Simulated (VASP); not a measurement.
# Li2S (Fm-3m) in VASP: notebook

Li2S is run at these levels: LDA; tasks: single point.

Program: VASP 6.6.1. These are calculated values, not measurements. Logs are shortened: lines on timing, memory, paths and dates and some standing lists are left out, and cuts for length are marked.

**1. The cell of the first run**

The structure is cubic, space group Fm-3m (No. 225). Conventional cell: a = 5.764 Å, b = 5.764 Å, c = 5.764 Å, α = 90.00°, β = 90.00°, γ = 90.00°. Within 3.3 Å of S (site symmetry m-3m) lie 8 Li at 2.50 Å. Within 3.3 Å of Li (site symmetry -43m) lie 4 S at 2.50 Å and 6 Li at 2.88 Å.

**2. Single point, LDA**

File INCAR:

```
PREC = Accurate ; ENCUT = 750
EDIFF = 1E-6 ; ISMEAR = -1
SIGMA = 0.05 ; LREAL = F
LASPH = T ; NELM = 120
ALGO = Normal ; ISIF = 2
LWAVE = F ; LCHARG = T
LELF = T ; LVHAR = T
NBANDS = 13 ; GGA_COMPAT = F
```

File KPOINTS:

```
Automatic mesh
0
Gamma
  7 7 7
```

File POSCAR:

```
Li2S
1.0
    0.0000000000      2.8819319242      2.8819319242
    2.8819319242      0.0000000000      2.8819319242
    2.8819319242      2.8819319242      0.0000000000
S Li
1 2
Direct
    0.0000000000      0.0000000000      0.0000000000
    0.7500000000      0.7500000000      0.7500000000
    0.2500000000      0.2500000000      0.2500000000
```

Potentials or basis: VASP PAW LDA potentials, release 64 (S, Li_sv).

Run with:

```console
cat potpaw_LDA.64/S/POTCAR potpaw_LDA.64/Li_sv/POTCAR > POTCAR
mpirun -np 1 vasp_std > vasp.out
```

OUTCAR:

```text
PREC = Accurate
   ENCUT = 750
   EDIFF = 1E-6
   ISMEAR = -1
   LREAL = F
   LASPH = T
   NELM = 120
   ISIF = 2

 ion  position               nearest neighbor table
   1  0.000  0.000  0.000-   2 2.50   2 2.50   2 2.50   2 2.50   3 2.50   3 2.50   3 2.50   3 2.50

   2  0.750  0.750  0.750-   1 2.50   1 2.50   1 2.50   1 2.50
   3  0.250  0.250  0.250-   1 2.50   1 2.50   1 2.50   1 2.50

  LATTYP: Found a face centered cubic cell.
 ALAT       =     5.7638638484

  Lattice vectors:

 A1 = (   0.0000000000,   2.8819319242,   2.8819319242)
 A2 = (   2.8819319242,   0.0000000000,   2.8819319242)
 A3 = (   2.8819319242,   2.8819319242,   0.0000000000)

Analysis of symmetry for initial positions (statically):
=====================================================================
 Subroutine PRICEL returns:
 Original cell was already a primitive cell.

 Routine SETGRP: Setting up the symmetry group for a
 face centered cubic supercell.

 Subroutine GETGRP returns: Found 48 space group operations
 (whereof 48 operations were pure point group operations)
 out of a pool of 48 trial point group operations.

The static configuration has the point symmetry O_h .

Analysis of symmetry for dynamics (positions and initial velocities):
=====================================================================
 Subroutine PRICEL returns:
 Original cell was already a primitive cell.

 Routine SETGRP: Setting up the symmetry group for a
 face centered cubic supercell.

 Subroutine GETGRP returns: Found 48 space group operations
 (whereof 48 operations were pure point group operations)
 out of a pool of 48 trial point group operations.

The dynamic configuration has the point symmetry O_h .

 Subroutine INISYM returns: Found 48 space group operations
 (whereof 48 operations are pure point group operations),
 and found     1 'primitive' translations

----------------------------------------------------------------------------------------

                                     Primitive cell

  volume of cell :      47.8720

  direct lattice vectors                    reciprocal lattice vectors
     0.000000000  2.881931924  2.881931924    -0.173494730  0.173494730  0.173494730
     2.881931924  0.000000000  2.881931924     0.173494730 -0.173494730  0.173494730
     2.881931924  2.881931924  0.000000000     0.173494730  0.173494730 -0.173494730

  length of vectors
     4.075667213  4.075667213  4.075667213     0.300501687  0.300501687  0.300501687

  position of ions in fractional coordinates (direct lattice)
     0.000000000  0.000000000  0.000000000
     0.750000000  0.750000000  0.750000000
     0.250000000  0.250000000  0.250000000

  ion indices of the primitive-cell ions
   primitive index   ion index
                 1           1
                 2           2
                 3           3

----------------------------------------------------------------------------------------

 KPOINTS: Automatic mesh

Automatic generation of k-mesh.
 Grid dimensions read from file:
 generate k-points for:    7    7    7

 Generating k-lattice:

  Cartesian coordinates                     Fractional coordinates (reciprocal lattice)
    -0.024784961  0.024784961  0.024784961     0.142857143  0.000000000  0.000000000
     0.024784961 -0.024784961  0.024784961     0.000000000  0.142857143  0.000000000
     0.024784961  0.024784961 -0.024784961     0.000000000  0.000000000  0.142857143

  Length of vectors
     0.042928812  0.042928812  0.042928812

  Shift w.r.t. Gamma in fractional coordinates (k-lattice)
     0.000000000  0.000000000  0.000000000

 Subroutine IBZKPT returns following result:
 ===========================================

 Found     20 irreducible k-points:

 Following reciprocal coordinates:
            Coordinates               Weight
  0.000000  0.000000  0.000000      1.000000
  0.142857  0.000000  0.000000      8.000000
  0.285714  0.000000  0.000000      8.000000
  0.428571  0.000000  0.000000      8.000000
  0.142857  0.142857  0.000000      6.000000
  0.285714  0.142857  0.000000     24.000000
[... 12 lines left out ...]
 -0.428571  0.428571  0.142857     24.000000
 -0.285714  0.428571  0.142857     24.000000
   k-points           NKPTS =     20   k-points in BZ     NKDIM =     20   number of bands    NBANDS=     13
   number of dos      NEDOS =    301   number of ions     NIONS =      3
   total plane-waves  NPLWV =  46656
   dimension x,y,z NGX =    36 NGY =   36 NGZ =   36
   dimension x,y,z NGXF=    72 NGYF=   72 NGZF=   72
   ions per type =               1   2
   NGX,Y,Z   is equivalent  to a cutoff of  14.68, 14.68, 14.68 a.u.
   NGXF,Y,Z  is equivalent  to a cutoff of  29.37, 29.37, 29.37 a.u.
 SYSTEM =  unknown system
   PREC   = accura    normal or accurate (medium, high low for compatibility)
   ISTART =      0    job   : 0-new  1-cont  2-samecut
   ICHARG =      2    charge: 1-file 2-atom 10-const
   ISPIN  =      1    spin polarized calculation?
   LNONCOLLINEAR =      F non collinear calculations
   LSORBIT =      F    spin-orbit coupling
   LASPH  =      T    aspherical Exc in radial PAW
   ENCUT  =  750.0 eV  55.12 Ry    7.42 a.u.   9.10  9.10  9.10*2*pi/ulx,y,z
   NELM   =    120;   NELMIN=  2; NELMDL= -5     # of ELM steps
   EDIFF  = 0.1E-05   stopping-criterion for ELM
   LREAL  =      F    real-space projection
[... 7 lines left out ...]
   TEBEG  =    0.0;   TEEND  =   0.0 temperature during run
   PSTRESS=    0.0 pullay stress
   NELECT =      12.0000    total number of electrons
   NUPDOWN=      -1.0000    fix difference up-down
   EMIN   =  10.00;   EMAX   =-10.00  energy-range for DOS
   EFERMI =   0.00;   METHOD = LEGACY
   ISMEAR =    -1;   SIGMA  =   0.05  broadening in eV -4-tet -1-fermi 0-gaus
   EFERMI_NEDOS =   21; number of points for ismear=-14 and -15
   IALGO  =     38    algorithm
   IMIX   =      4    mixing-type and parameters
     AMIX     =   0.40;   BMIX     =  1.00
     AMIX_MAG =   1.60;   BMIX_MAG =  1.00
  volume/ion in A,a.u.               =      15.96       107.69
  Fermi-wavevector in a.u.,A,eV,Ry     =   1.032226  1.950625 14.496883  1.065491
  Thomas-Fermi vector in A             =   2.166413
   LORBIT       =      0    0 simple, 1 ext, 2 COOP (PROOUT), +10 PAW based schemes
   GGA     = CA    functional components
   LHFCALC =     F    Hartree Fock is set to
   AEXX    =    0.0000 exact exchange contribution
   IVDW    =     0    specifies the selected vdW correction
   LEPSILON=     F    determine dielectric tensor
   LRPA    =     F    only Hartree local field effects (RPA)
 non-spin polarized calculation
  energy-cutoff  :      750.00
  volume of cell :       47.87
 maximum number of plane-waves:      2247
   NGX = 19   NGY = 19   NGZ = 19

 number of electron      12.0000005 magnetization

 Free energy of the ion-electron system (eV)
  ---------------------------------------------------
  ext. energy  EPLUGINS =         0.00000000
  ---------------------------------------------------
  free energy    TOTEN  =       -12.95094331 eV

  energy without entropy =      -12.95094331  energy(sigma->0) =      -12.95094331

 E-fermi :   2.3231     XC(G=0):  -8.6925

 val. band max:        1.1720511150   @ k =   0.0000   0.0000   0.0000
 cond. band min:       4.5045127212   @ k =   0.4286   0.4286   0.0000
 fundamental gap:      3.3324616062
 Fermi energy:         2.3231000931

 k-point     1 :       0.0000    0.0000    0.0000
  band No.  band energies     occupation
      1     -42.0883      2.00000
      2     -42.0460      2.00000
      3      -9.7142      2.00000
      4       1.1721      2.00000
      5       1.1721      2.00000
      6       1.1721      2.00000
      7       5.0633      0.00000
      8       7.1738      0.00000
      9       7.1738      0.00000
     10       7.1738      0.00000
     11      12.2013      0.00000
     12      12.2013      0.00000
     13      13.1326      0.00000

 k-point     2 :       0.1429    0.0000    0.0000
  band No.  band energies     occupation
      1     -42.0860      2.00000
      2     -42.0480      2.00000
      3      -9.6447      2.00000
      4       0.4300      2.00000
      5       1.0618      2.00000
      6       1.0618      2.00000
      7       5.6005      0.00000
      8       7.4610      0.00000
      9       7.4610      0.00000
     10       7.6048      0.00000
     11      11.0264      0.00000
     12      11.0264      0.00000
     13      13.3246      0.00000

 k-point     3 :       0.2857    0.0000    0.0000
  band No.  band energies     occupation
      1     -42.0798      2.00000
      2     -42.0535      2.00000
      3      -9.4766      2.00000
      4      -0.7769      2.00000
      5       0.8446      2.00000
      6       0.8446      2.00000
      7       6.3561      0.00000
      8       7.7380      0.00000
      9       7.7380      0.00000
     10       8.5194      0.00000
     11      10.9250      0.00000
     12      10.9250      0.00000
     13      13.8777      0.00000

 k-point     4 :       0.4286    0.0000    0.0000
  band No.  band energies     occupation
      1     -42.0711      2.00000
      2     -42.0617      2.00000
      3      -9.3274      2.00000
      4      -1.5486      2.00000
      5       0.6937      2.00000
      6       0.6937      2.00000
      7       6.8600      0.00000
      8       7.5713      0.00000
      9       7.5713      0.00000
     10       9.1231      0.00000
     11      12.5200      0.00000
     12      12.5200      0.00000
     13      14.4464      0.00000

 k-point     5 :       0.1429    0.1429    0.0000
  band No.  band energies     occupation
      1     -42.0854      2.00000
      2     -42.0485      2.00000
      3      -9.6220      2.00000
      4       0.5615      2.00000
      5       0.8371      2.00000
      6       0.8371      2.00000
      7       5.7205      0.00000
      8       7.3293      0.00000
      9       7.7917      0.00000
     10       7.7917      0.00000
     11       9.9486      0.00000
     12      12.5260      0.00000
     13      13.8220      0.00000
[... 193 lines left out ...]
 k-point    18 :      -0.4286    0.2857    0.1429
  band No.  band energies     occupation
      1     -42.0697      2.00000
      2     -42.0627      2.00000
      3      -9.2437      2.00000
      4      -1.2105      2.00000
      5      -0.1818      2.00000
      6       0.2313      2.00000
      7       6.6472      0.00000
      8       7.6571      0.00000
      9       9.3882      0.00000
     10       9.7188      0.00000
     11      11.1534      0.00000
     12      12.2881      0.00000
     13      14.7060      0.00000

 k-point    19 :      -0.4286    0.4286    0.1429
  band No.  band energies     occupation
      1     -42.0712      2.00000
      2     -42.0611      2.00000
      3      -9.2020      2.00000
      4      -0.9022      2.00000
      5      -0.3336      2.00000
      6      -0.2504      2.00000
      7       5.4612      0.00000
      8       8.6091      0.00000
      9       9.2049      0.00000
     10      11.3725      0.00000
     11      11.5933      0.00000
     12      12.7890      0.00000
     13      14.2114      0.00000

 k-point    20 :      -0.2857    0.4286    0.1429
  band No.  band energies     occupation
      1     -42.0670      2.00000
      2     -42.0652      2.00000
      3      -9.1853      2.00000
      4      -0.8692      2.00000
      5      -0.6590      2.00000
      6      -0.1552      2.00000
      7       6.2468      0.00000
      8       8.3002      0.00000
      9       9.7005      0.00000
     10      10.2125      0.00000
     11      11.6956      0.00000
     12      11.9390      0.00000
     13      14.3214      0.00000

------------------------ aborting loop because EDIFF is reached ----------------------------------------

  FORCE on cell =-STRESS in cart. coord.  units (eV):
  Direction    XX          YY          ZZ          XY          YZ          ZX
  --------------------------------------------------------------------------------------
  -------------------------------------------------------------------------------------
  Total       -1.1971731     -1.1971731     -1.1971731     -0.0000000     -0.0000000      0.0000000
  in kB      -40.0669576    -40.0669576    -40.0669576     -0.0000000     -0.0000000      0.0000000
  external PRESSURE =     -40.0669576 kB  Pullay stress =       0.0000000 kB

 VOLUME and BASIS-vectors are now :
 -----------------------------------------------------------------------------
  energy-cutoff  :      750.00
  volume of cell :       47.87
      direct lattice vectors                 reciprocal lattice vectors
     0.000000000  2.881931924  2.881931924    -0.173494730  0.173494730  0.173494730
     2.881931924  0.000000000  2.881931924     0.173494730 -0.173494730  0.173494730
     2.881931924  2.881931924  0.000000000     0.173494730  0.173494730 -0.173494730

 POSITION                                       TOTAL-FORCE (eV/Angst)
 -----------------------------------------------------------------------------------
      0.00000      0.00000      0.00000        -0.000000      0.000000     -0.000000
      4.32290      4.32290      4.32290         0.000000     -0.000000     -0.000000
      1.44097      1.44097      1.44097         0.000000      0.000000      0.000000
 -----------------------------------------------------------------------------------
    total drift:                                0.000000      0.000000      0.000000

  FREE ENERGIE OF THE ION-ELECTRON SYSTEM (eV)
  ---------------------------------------------------
  free  energy   TOTEN  =       -12.9509433126 eV

  energy  without entropy=      -12.9509433126  energy(sigma->0) =      -12.95094331
```

Wall time 17 s (1 thread of Intel Xeon Platinum 8259CL at 2.50GHz (Skylake/Cascade Lake), shared host); peak memory 0.17 GiB.

What came out:

- Free energy: -12.9509 eV
- Pressure: -4.0 GPa
- Band gap on the k mesh: 3.33 eV (least direct gap 3.89 eV)

Caveat: the cell stands under tension; an odd mesh through Γ misses points on the zone boundary, where band edges can lie. LDA gaps usually lie below the measured ones, often by a third to a half.

(Continued in part 2 of 2.)
